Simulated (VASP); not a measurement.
Si, 8 atoms in the cell. The structure is orthorhombic, space group Cmm2 (No. 35). Conventional cell: a = 7.735 Å, b = 7.735 Å, c = 5.470 Å, α = 90.00°, β = 90.00°, γ = 90.00°. Within 2.9 Å of Si (site symmetry mm2) lie 4 Si at 2.19 to 2.58 Å. Within 3.1 Å of Si (site symmetry 2) lie 4 Si at 2.37 Å. Within 3.1 Å of Si (site symmetry mm2) lie 4 Si at 2.37 Å. Within 2.9 Å of Si (site symmetry m) lie 4 Si at 2.19 to 2.37 Å. Within 3.1 Å of Si (site symmetry m) lie 4 Si at 2.37 to 2.58 Å.  This cell differs from its parent crystal: atom 1 (Si) moved +0.338 Å along Cartesian [0 1 0].

```yaml
Program: VASP 6.6.1
Task: single point
Functional: PBE
Potentials_or_basis: VASP PAW PBE potentials, release 64 (Si)
Cutoff: 520 eV
k_mesh: 6 × 6 × 6
Occupations: gaussian, width 0.05 eV
Spin: no spin polarisation
Dipole_correction: no
Further_INCAR_settings: ALGO = Normal; EDIFF = 1e-07; NBANDS = 26
```

Potentials or basis: VASP PAW PBE potentials, release 64 (Si).

Run with:

```console
$ cat potpaw_PBE.64/Si/POTCAR > POTCAR
$ mpirun -np 1 vasp_std > vasp.out
```

Hardware: 1 thread of Oxide Virtual Turin-like Processor, on a shared host.

Problem. Estimate the wall time of this run.

Solution. Wall time 3.8 min on 1 thread of Oxide Virtual Turin-like Processor, with other jobs on the host, peak memory 0.29 GiB. Counts: scf iterations 14, k points 52.
